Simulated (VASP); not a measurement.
Write the native input for VASP 6.6.1 that does the following.

```
Task                   : single point
Functional             : PBE
Potentials or basis    : VASP PAW PBE potentials, release 64 (Au)
Cutoff                 : 520 eV
k mesh                 : 20 × 20 × 1
Occupations            : gaussian, width 0.1 eV
Spin                   : no spin polarisation
Dipole correction      : yes
Further INCAR settings : ALGO = Normal; EDIFF = 1e-06; NBANDS = 18
```

The structure of Au lies in POSCAR:

```
Au
1.0
    2.7486545814      0.0000000000      0.0000000000
    0.0000000000      2.7486545814      0.0000000000
    0.0000000000      0.0000000000     28.3324991076
Au
2
Direct
    0.0000000000      0.5000000000      0.2419717425
    0.5000000000      0.0000000000      0.3227507671
```

One way to write it, as run:

INCAR

```
SYSTEM = Au
  PREC = Accurate
  ENCUT = 520
  EDIFF = 1E-6
  ISMEAR = 0
  SIGMA = 0.1
  LREAL = .FALSE.
  LASPH = .TRUE.
  NELM = 80
  ALGO = Normal
  ISIF = 2
  LWAVE = .FALSE.
  LCHARG = .FALSE.
  LDIPOL = .TRUE.
  IDIPOL = 3
  DIPOL = 0.5 0.5 0.282
  GGA = PE
  NBANDS = 18
```

KPOINTS

```
Automatic mesh
0
G
  20 20 1
  0 0 0
```

Potentials or basis: VASP PAW PBE potentials, release 64 (Au).

Command:

```sh
$ cat potpaw_PBE.64/Au/POTCAR > POTCAR
$ mpirun -np 1 vasp_std > vasp.out
```

It gave:

```yaml
Largest_force: 0.006 eV/Å
Band_gap_on_the_k_mesh: zero (bands 11 and 12 overlap by 5.87 eV)
```

Caveat: spin-orbit coupling is left out, which moves the levels of the heavy elements.

It took 2.1 min on 1 thread of Intel(R) Xeon(R) 6975P-C (Granite Rapids), on a shared host, peak memory 0.4 GiB.
